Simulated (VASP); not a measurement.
# PtSe2 in VASP: notebook

Runs on PtSe2. Level: PBE+D3(BJ). Tasks: single point.

Everything below comes from runs of VASP 6.6.1. Logs are shortened: lines on timing, memory, paths and dates and some standing lists are left out, and cuts for length are marked.

## Step 1: The cell of the first run

The cell holds a slab with vacuum, 3 atoms: a = 3.768 Å, b = 3.768 Å, c = 32.000 Å, α = 90.00°, β = 90.00°, γ = 120.00°.

## Step 2: Single point, PBE+D3(BJ)

File INCAR:

```
ALGO = Normal
DIPOL = 0.5 0.5 0.500
EDIFF = 1E-6
ENCUT = 400
GGA = PE
GGA_COMPAT = False
IDIPOL = 3
ISIF = 2
ISMEAR = 0
IVDW = 12
LASPH = True
LCHARG = False
LDIPOL = True
LREAL = False
LWAVE = False
NBANDS = 18
NELM = 120
NELMDL = -8
PREC = Accurate
SIGMA = 0.02
```

File KPOINTS:

```
k-points
0
Gamma
  9 9 1
```

File POSCAR:

```
PtSe2
1.0
    3.7680000000      0.0000000000      0.0000000000
   -1.8840000000      3.2631837215      0.0000000000
    0.0000000000      0.0000000000     32.0000000000
Pt Se
1 2
Direct
    0.0000000000      0.0000000000      0.5000000000
    0.3333333333      0.6666666667      0.5387187500
    0.6666666667      0.3333333333      0.4612812500
```

Potentials or basis: VASP PAW PBE potentials, release 64 (Pt, Se).

On the command line:

```bash
> cat potpaw_PBE.64/Pt/POTCAR potpaw_PBE.64/Se/POTCAR > POTCAR
> mpirun -np 1 vasp_std > vasp.out
```

OUTCAR:

```text
EDIFF = 1E-6
   ENCUT = 400
   GGA = PE
   ISIF = 2
   ISMEAR = 0
   IVDW = 12
   LASPH = True
   LREAL = False
   NELM = 120
   NELMDL = -8
   PREC = Accurate
 IVDW          = 12

 ion  position               nearest neighbor table
   1  0.000  0.000  0.500-   2 2.50   3 2.50   3 2.50   2 2.50   3 2.50   2 2.50
   2  0.333  0.667  0.539-   1 2.50   1 2.50   1 2.50
   3  0.667  0.333  0.461-   1 2.50   1 2.50   1 2.50

  LATTYP: Found a hexagonal cell.
 ALAT       =     3.7680000000
 C/A-ratio  =     8.4925690021

  Lattice vectors:

 A1 = (   3.7680000000,   0.0000000000,   0.0000000000)
 A2 = (  -1.8840000000,   3.2631837215,   0.0000000000)
 A3 = (   0.0000000000,   0.0000000000,  32.0000000000)

Analysis of symmetry for initial positions (statically):
=====================================================================
 Subroutine PRICEL returns:
 Original cell was already a primitive cell.

 Routine SETGRP: Setting up the symmetry group for a
 hexagonal supercell.

 Subroutine GETGRP returns: Found 12 space group operations
 (whereof 12 operations were pure point group operations)
 out of a pool of 24 trial point group operations.

The static configuration has the point symmetry D_3d.

Analysis of symmetry for dynamics (positions and initial velocities):
=====================================================================
 Subroutine PRICEL returns:
 Original cell was already a primitive cell.

 Routine SETGRP: Setting up the symmetry group for a
 hexagonal supercell.

 Subroutine GETGRP returns: Found 12 space group operations
 (whereof 12 operations were pure point group operations)
 out of a pool of 24 trial point group operations.

The dynamic configuration has the point symmetry D_3d.

 Subroutine INISYM returns: Found 12 space group operations
 (whereof 12 operations are pure point group operations),
 and found     1 'primitive' translations

----------------------------------------------------------------------------------------

                                     Primitive cell

  volume of cell :     393.4616

  direct lattice vectors                    reciprocal lattice vectors
     3.768000000  0.000000000  0.000000000     0.265392781  0.153224594  0.000000000
    -1.884000000  3.263183721  0.000000000     0.000000000  0.306449187  0.000000000
     0.000000000  0.000000000 32.000000000     0.000000000  0.000000000  0.031250000

  length of vectors
     3.768000000  3.768000000 32.000000000     0.306449187  0.306449187  0.031250000

  position of ions in fractional coordinates (direct lattice)
     0.000000000  0.000000000  0.500000000
     0.333333333  0.666666667  0.538718750
     0.666666667  0.333333333  0.461281250

  ion indices of the primitive-cell ions
   primitive index   ion index
                 1           1
                 2           2
                 3           3

----------------------------------------------------------------------------------------

 KPOINTS: k-points

Automatic generation of k-mesh.
 Grid dimensions read from file:
 generate k-points for:    9    9    1

 Generating k-lattice:

  Cartesian coordinates                     Fractional coordinates (reciprocal lattice)
     0.029488087  0.017024955  0.000000000     0.111111111 -0.000000000  0.000000000
     0.000000000  0.034049910  0.000000000     0.000000000  0.111111111  0.000000000
     0.000000000  0.000000000  0.031250000     0.000000000  0.000000000  1.000000000

  Length of vectors
     0.034049910  0.034049910  0.031250000

  Shift w.r.t. Gamma in fractional coordinates (k-lattice)
     0.000000000  0.000000000  0.000000000

 Subroutine IBZKPT returns following result:
 ===========================================

 Found     12 irreducible k-points:

 Following reciprocal coordinates:
            Coordinates               Weight
  0.000000  0.000000  0.000000      1.000000
  0.111111 -0.000000  0.000000      6.000000
  0.222222 -0.000000  0.000000      6.000000
  0.333333 -0.000000  0.000000      6.000000
  0.444444 -0.000000  0.000000      6.000000
  0.111111  0.111111  0.000000      6.000000
  0.222222  0.111111  0.000000     12.000000
  0.333333  0.111111  0.000000     12.000000
  0.444444  0.111111  0.000000      6.000000
  0.222222  0.222222  0.000000      6.000000
  0.333333  0.222222  0.000000     12.000000
  0.333333  0.333333  0.000000      2.000000
   k-points           NKPTS =     12   k-points in BZ     NKDIM =     12   number of bands    NBANDS=     18
   number of dos      NEDOS =    301   number of ions     NIONS =      3
   total plane-waves  NPLWV = 164640
   dimension x,y,z NGX =    28 NGY =   28 NGZ =  210
   dimension x,y,z NGXF=    56 NGYF=   56 NGZF=  420
   ions per type =               1   2
   NGX,Y,Z   is equivalent  to a cutoff of  12.35, 12.35, 10.91 a.u.
   NGXF,Y,Z  is equivalent  to a cutoff of  24.71, 24.71, 21.82 a.u.
 SYSTEM =  unknown system
   PREC   = accura    normal or accurate (medium, high low for compatibility)
   ISTART =      0    job   : 0-new  1-cont  2-samecut
   ICHARG =      2    charge: 1-file 2-atom 10-const
   ISPIN  =      1    spin polarized calculation?
   LNONCOLLINEAR =      F non collinear calculations
   LSORBIT =      F    spin-orbit coupling
   LASPH  =      T    aspherical Exc in radial PAW
   ENCUT  =  400.0 eV  29.40 Ry    5.42 a.u.   6.14  6.14 52.18*2*pi/ulx,y,z
   NELM   =    120;   NELMIN=  2; NELMDL= -8     # of ELM steps
   EDIFF  = 0.1E-05   stopping-criterion for ELM
   LREAL  =      F    real-space projection
   EDIFFG = 0.1E-04   stopping-criterion for IOM
   NSW    =      0    number of steps for IOM
   IBRION =     -1    ionic relax: 0-MD 1-quasi-New 2-CG
   NFREE  =      0    steps in history (QN), initial steepest desc. (CG)
   ISIF   =      2    stress and relaxation
   ISYM   =      2    0-nonsym 1-usesym 2-fastsym
   POTIM  = 0.5000    time-step for ionic-motion
   TEBEG  =    0.0;   TEEND  =   0.0 temperature during run
   PSTRESS=    0.0 pullay stress
   NELECT =      22.0000    total number of electrons
   NUPDOWN=      -1.0000    fix difference up-down
   EMIN   =  10.00;   EMAX   =-10.00  energy-range for DOS
   EFERMI =   0.00;   METHOD = LEGACY
   ISMEAR =     0;   SIGMA  =   0.02  broadening in eV -4-tet -1-fermi 0-gaus
   EFERMI_NEDOS =   21; number of points for ismear=-14 and -15
   IALGO  =     38    algorithm
   IMIX   =      4    mixing-type and parameters
     AMIX     =   0.40;   BMIX     =  1.00
     AMIX_MAG =   1.60;   BMIX_MAG =  1.00
  volume/ion in A,a.u.               =     131.15       885.07
  Fermi-wavevector in a.u.,A,eV,Ry     =   0.626010  1.182988  5.331975  0.391889
  Thomas-Fermi vector in A             =   1.687115
   LORBIT       =      0    0 simple, 1 ext, 2 COOP (PROOUT), +10 PAW based schemes
   GGA     = PE    functional components
   LHFCALC =     F    Hartree Fock is set to
   AEXX    =    0.0000 exact exchange contribution
   IVDW    =    12    specifies the selected vdW correction
   LEPSILON=     F    determine dielectric tensor
   LRPA    =     F    only Hartree local field effects (RPA)
 non-spin polarized calculation
 Gauss-broadening in eV      SIGMA  =   0.02
  energy-cutoff  :      400.00
  volume of cell :      393.46
 maximum number of plane-waves:      7172
 NGX is ok and might be reduce to    28
   NGX = 13   NGY = 13   NGZ =105

 dipolmoment           0.000000      0.000000      0.000000 electrons x Angstroem

 number of electron      21.9999995 magnetization

 dipolmoment           0.000000      0.000000     -0.000000 electrons x Angstroem

 Free energy of the ion-electron system (eV)
  ---------------------------------------------------
  ext. energy  EPLUGINS =         0.00000000
  ---------------------------------------------------
  free energy    TOTEN  =       -14.25526745 eV

  energy without entropy =      -14.25526745  energy(sigma->0) =      -14.25526745

 E-fermi :  -3.8596     XC(G=0):  -2.0688

 val. band max:       -3.9794032032   @ k =   0.1111   0.1111   0.0000
 cond. band min:      -2.6252746948   @ k =   0.2222  -0.0000   0.0000
 fundamental gap:      1.3541285084
 Fermi energy:        -3.8596312991

 k-point     1 :       0.0000    0.0000    0.0000
  band No.  band energies     occupation
      1     -18.1768      2.00000
      2     -16.1110      2.00000
      3      -9.3693      2.00000
      4      -9.3693      2.00000
      5      -9.0143      2.00000
      6      -6.9332      2.00000
[... 10 lines left out ...]
     17       1.7204      0.00000
     18       2.0469      0.00000

 k-point     2 :       0.1111   -0.0000    0.0000
  band No.  band energies     occupation
      1     -18.0455      2.00000
      2     -16.1386      2.00000
      3      -9.3551      2.00000
      4      -9.2824      2.00000
      5      -8.8974      2.00000
      6      -7.1244      2.00000
[... 10 lines left out ...]
     17       2.0983      0.00000
     18       2.2554      0.00000

 k-point     3 :       0.2222   -0.0000    0.0000
  band No.  band energies     occupation
      1     -17.6807      2.00000
      2     -16.2133      2.00000
      3      -9.2857      2.00000
      4      -9.0641      2.00000
      5      -8.6377      2.00000
      6      -7.7469      2.00000
[... 10 lines left out ...]
     17       2.4589      0.00000
     18       2.7063      0.00000

 k-point     4 :       0.3333   -0.0000    0.0000
  band No.  band energies     occupation
      1     -17.1830      2.00000
      2     -16.3163      2.00000
      3      -9.5083      2.00000
      4      -8.8518      2.00000
      5      -8.6100      2.00000
      6      -7.8036      2.00000
[... 10 lines left out ...]
     17       3.2198      0.00000
     18       3.3806      0.00000

 k-point     5 :       0.4444   -0.0000    0.0000
  band No.  band energies     occupation
      1     -16.7410      2.00000
      2     -16.4437      2.00000
      3     -10.1086      2.00000
      4      -8.7668      2.00000
      5      -8.1390      2.00000
      6      -7.6339      2.00000
[... 10 lines left out ...]
     17       3.8832      0.00000
     18       4.5435      0.00000

 k-point     6 :       0.1111    0.1111    0.0000
  band No.  band energies     occupation
      1     -17.7970      2.00000
      2     -16.1895      2.00000
      3      -9.2956      2.00000
      4      -9.1377      2.00000
      5      -8.7051      2.00000
      6      -7.3893      2.00000
[... 10 lines left out ...]
     17       2.4837      0.00000
     18       2.5343      0.00000

 k-point     7 :       0.2222    0.1111    0.0000
  band No.  band energies     occupation
      1     -17.3624      2.00000
      2     -16.2755      2.00000
      3      -9.2072      2.00000
      4      -8.9865      2.00000
      5      -8.6086      2.00000
      6      -7.8348      2.00000
[... 10 lines left out ...]
     17       2.9892      0.00000
     18       3.1900      0.00000

 k-point     8 :       0.3333    0.1111    0.0000
  band No.  band energies     occupation
      1     -16.8857      2.00000
      2     -16.3790      2.00000
      3      -9.7436      2.00000
      4      -8.8720      2.00000
      5      -8.3621      2.00000
      6      -7.6348      2.00000
[... 10 lines left out ...]
     17       3.7193      0.00000
     18       4.0398      0.00000

 k-point     9 :       0.4444    0.1111    0.0000
  band No.  band energies     occupation
      1     -16.5954      2.00000
      2     -16.4966      2.00000
      3     -10.0863      2.00000
      4      -8.8340      2.00000
      5      -7.9441      2.00000
      6      -7.6753      2.00000
[... 10 lines left out ...]
     17       4.2638      0.00000
     18       4.4281      0.00000

 k-point    10 :       0.2222    0.2222    0.0000
  band No.  band energies     occupation
      1     -16.9427      2.00000
      2     -16.3531      2.00000
      3      -9.3345      2.00000
      4      -8.9879      2.00000
      5      -8.5636      2.00000
      6      -7.7188      2.00000
[... 10 lines left out ...]
     17       3.8603      0.00000
     18       3.9433      0.00000

 k-point    11 :       0.3333    0.2222    0.0000
  band No.  band energies     occupation
      1     -16.5964      2.00000
      2     -16.4347      2.00000
      3      -9.6973      2.00000
      4      -8.9388      2.00000
      5      -8.4794      2.00000
      6      -7.5526      2.00000
[... 10 lines left out ...]
     17       4.5380      0.00000
     18       4.8443      0.00000

 k-point    12 :       0.3333    0.3333    0.0000
  band No.  band energies     occupation
      1     -16.4652      2.00000
      2     -16.4652      2.00000
      3      -9.4468      2.00000
      4      -8.9732      2.00000
      5      -8.9732      2.00000
      6      -7.4695      2.00000
[... 10 lines left out ...]
     17       4.6862      0.00000
     18       4.7258      0.00000

------------------------ aborting loop because EDIFF is reached ----------------------------------------

 vacuum level on the upper side and lower side of the slab       (xc-potential included)        -0.082        -0.082

 Edisp (eV)   -0.87781

 E8    (eV) :    -0.4035

  FORCE on cell =-STRESS in cart. coord.  units (eV):
  Direction    XX          YY          ZZ          XY          YZ          ZX
  --------------------------------------------------------------------------------------
  -------------------------------------------------------------------------------------
  Total       0.13263     0.13263     1.47854     0.00000     0.00000     0.00000
  in kB       0.54006     0.54006     6.02061     0.00000     0.00000     0.00000
  external pressure =        2.37 kB  Pullay stress =        0.00 kB

 VOLUME and BASIS-vectors are now :
 -----------------------------------------------------------------------------
  energy-cutoff  :      400.00
  volume of cell :      393.46
      direct lattice vectors                 reciprocal lattice vectors
     3.768000000  0.000000000  0.000000000     0.265392781  0.153224594  0.000000000
    -1.884000000  3.263183721  0.000000000     0.000000000  0.306449187  0.000000000
     0.000000000  0.000000000 32.000000000     0.000000000  0.000000000  0.031250000

 POSITION                                       TOTAL-FORCE (eV/Angst)
 -----------------------------------------------------------------------------------
      0.00000      0.00000     16.00000        -0.000000      0.000000      0.000000
     -0.00000      2.17546     17.23900         0.000000      0.000000      0.608198
      1.88400      1.08773     14.76100         0.000000     -0.000000     -0.608198
 -----------------------------------------------------------------------------------
    total drift:                                0.000000     -0.000000     -0.000000

  FREE ENERGIE OF THE ION-ELECTRON SYSTEM (eV)
  ---------------------------------------------------
  free  energy   TOTEN  =       -15.1330816915 eV

  energy  without entropy=      -15.1330816915  energy(sigma->0) =      -15.13308169

 vacuum level on the upper side and lower side of the slab         1.660         1.660
```

It took 1.9 min on 1 thread of Intel Xeon 8481C, shared host; peak memory 0.43 GiB.

What came out:

```yaml
Free_energy: -15.1331 eV
Largest_force: 0.608 eV/Å
Band_gap_on_the_k_mesh: 1.35 eV
Dispersion_energy_per_atom: -0.293 eV
```

Forces in eV/Å, atoms in the order of the input:
```
Pt   0.000  0.000  0.000
Se   0.000  0.000  0.608
Se   0.000  0.000 -0.608
```

Caveat: spin-orbit coupling is left out, which moves the levels of the heavy elements.

## Step 3: Single point, PBE+D3(BJ)

This run uses another cell than the first one.

File INCAR:

```
ALGO = Normal
DIPOL = 0.5 0.5 0.500
EDIFF = 1E-6
ENCUT = 400
GGA = PE
GGA_COMPAT = F
IDIPOL = 3
ISIF = 2
ISMEAR = 0
IVDW = 12
LASPH = T
LCHARG = F
LDIPOL = T
LREAL = F
LWAVE = F
NBANDS = 18
NELM = 120
NELMDL = -8
PREC = Accurate
SIGMA = 0.02
```

KPOINTS is that of step 2.

File POSCAR:

```
PtSe2
1.0
    3.8300000000      0.0000000000      0.0000000000
   -1.9150000000      3.3168772965      0.0000000000
    0.0000000000      0.0000000000     32.0000000000
Pt Se
1 2
Direct
    0.0000000000      0.0000000000      0.5000000000
    0.3333333333      0.6666666667      0.5440937500
    0.6666666667      0.3333333333      0.4559062500
```

Potentials or basis: VASP PAW PBE potentials, release 64 (Pt, Se).

On the command line:

```bash
> cat potpaw_PBE.64/Pt/POTCAR potpaw_PBE.64/Se/POTCAR > POTCAR
> mpirun -np 1 vasp_std > vasp.out
```

It took 2.3 min on 1 thread of Intel Xeon 8481C, shared host; peak memory 0.43 GiB.

It converged, with:

```
Free energy                : -14.8734 eV
Largest force              : 1.462 eV/Å
Band gap on the k mesh     : 1.15 eV (least direct gap 1.33 eV)
Dispersion energy per atom : -0.275 eV
```

Forces on the atoms (eV/Å):
```
Pt   0.000  0.000  0.000
Se   0.000  0.000 -1.462
Se   0.000  0.000  1.462
```

Levels at points of the mesh, in eV from the valence-band top:
```tsv
k point	band 8	band 9	band 10	band 11	band 12	band 13	band 14	band 15
(0.00, 0.00, 0.00)	-1.32	-0.62	0.00	0.00	2.44	2.44	4.13	5.30
```

Caveat: spin-orbit coupling is left out, which moves the levels of the heavy elements.

## Step 4: Single point, PBE+D3(BJ)

This run uses another cell than the first one.

File INCAR:

```
SYSTEM = PtSe2
PREC = Accurate
ENCUT = 400
EDIFF = 1E-6
ISMEAR = 0
SIGMA = 0.02
LREAL = .FALSE.
LASPH = .TRUE.
NELM = 120
ALGO = Normal
ISIF = 2
LWAVE = .FALSE.
LCHARG = .FALSE.
LDIPOL = .TRUE.
IDIPOL = 3
DIPOL = 0.5 0.5 0.500
GGA = PE
IVDW = 12
NBANDS = 18
GGA_COMPAT = .FALSE.
NELMDL = -8
```

File KPOINTS:

```
regular mesh
0
G
  9 9 1
  0 0 0
```

File POSCAR:

```
PtSe2
1.0
    3.8910000000      0.0000000000      0.0000000000
   -1.9455000000      3.3697048461      0.0000000000
    0.0000000000      0.0000000000     32.0000000000
Pt Se
1 2
Direct
    0.0000000000      0.0000000000      0.5000000000
    0.3333333333      0.6666666667      0.5405156250
    0.6666666667      0.3333333333      0.4594843750
```

On the command line:

```bash
> cat potpaw_PBE.64/Pt/POTCAR potpaw_PBE.64/Se/POTCAR > POTCAR
> mpirun -np 1 vasp_std > vasp.out
```

Run time: 2.8 min. Hardware: 1 thread of Intel Xeon 8481C, shared host; peak memory 0.43 GiB.

It converged, with:

```
Free energy                : -14.9702 eV
Largest force              : 0.698 eV/Å
Band gap on the k mesh     : 1.22 eV (least direct gap 1.24 eV)
Dispersion energy per atom : -0.271 eV
```

Forces in eV/Å, atoms in the order of the input:
```
Pt   0.000  0.000  0.000
Se   0.000  0.000 -0.698
Se   0.000  0.000  0.698
```

Levels at points of the mesh, in eV from the valence-band top:
| k point | band 7 | band 8 | band 9 | band 10 | band 11 | band 12 | band 13 | band 14 | band 15 | band 16 |
| --- | --- | --- | --- | --- | --- | --- | --- | --- | --- | --- |
| (0.00, 0.00, 0.00) | -2.50 | -1.09 | -0.42 | -0.14 | -0.14 | 2.59 | 2.59 | 4.23 | 5.32 | 5.47 |

Caveat: spin-orbit coupling is left out, which moves the levels of the heavy elements.

[end of part 1 of 2]
